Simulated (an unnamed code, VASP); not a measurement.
# Two plane-wave programs on Si2As2O

```
Si As O
1.0
    -2.57327    2.57327    3.25343
     2.57327   -2.57327    3.25343
     2.57327    2.57327   -3.25343
Si As O
2 2 1
Direct
  0.25000 0.75000 0.50000
  0.75000 0.25000 0.50000
  0.29444 0.29444 0.00000
  0.70556 0.70556 0.00000
  0.00000 0.00000 0.00000
```

Change from the starting cell: species swapped into the PrAs2Pd2 type (I4/mmm, No. 139).

Alike in both runs: functional PBE; k mesh 10 × 10 × 10; occupations gaussian, width 0.1 eV; no spin polarisation.

The unnamed code relaxed the structure, and its values are those at the end. VASP's run is a single point on that final structure, the one shown.

```csv
,VASP,unnamed code
version,VASP 6.6.1,unnamed code
potentials or method,"VASP PAW PBE potentials, release 64 (Si, As, O)","scalar-relativistic, plane waves, PAW"
plane-wave cutoff (eV),520,420
valence electrons in the cell,24,44
```

The unnamed code gave:

| Quantity | Value |
| --- | --- |
| gap on the k mesh at the Fermi level (eV) | none |
| pressure (GPa) | 0.0 |
| rms of the force components (eV/Å) | 0.001 |

**Question.** Which values does VASP return?

**Answer.** gap on the k mesh at the Fermi level (eV): none; pressure (GPa): 0.2; rms of the force components (eV/Å): 0.021.

A gap of «none» marks a metal or a gap that the smearing closes. VASP's potentials hold 24 valence electrons a cell and the unnamed code's 44, so a difference there can come from the potentials and not from the codes.

How long it took:

|  | unnamed code | VASP |
| --- | --- | --- |
| wall time | 154 s | not given |
| run on | 1 thread | 1 core |
| processor | Intel Xeon at 2.5 GHz (Skylake/Cascade Lake) | virtual AMD Turin |
| launch command | `dft run input.yaml --threads 1 --pin off --max-ram 2560MiB --backend cpu --events-out ev --progress --plain --runs-dir out` | `mpirun -np 1 vasp_std > vasp.out` |

Each run was timed once on a host shared with other jobs, which can slow it. The unnamed code's time covers its whole relaxation, of 6 steps. The unnamed code was a development build.
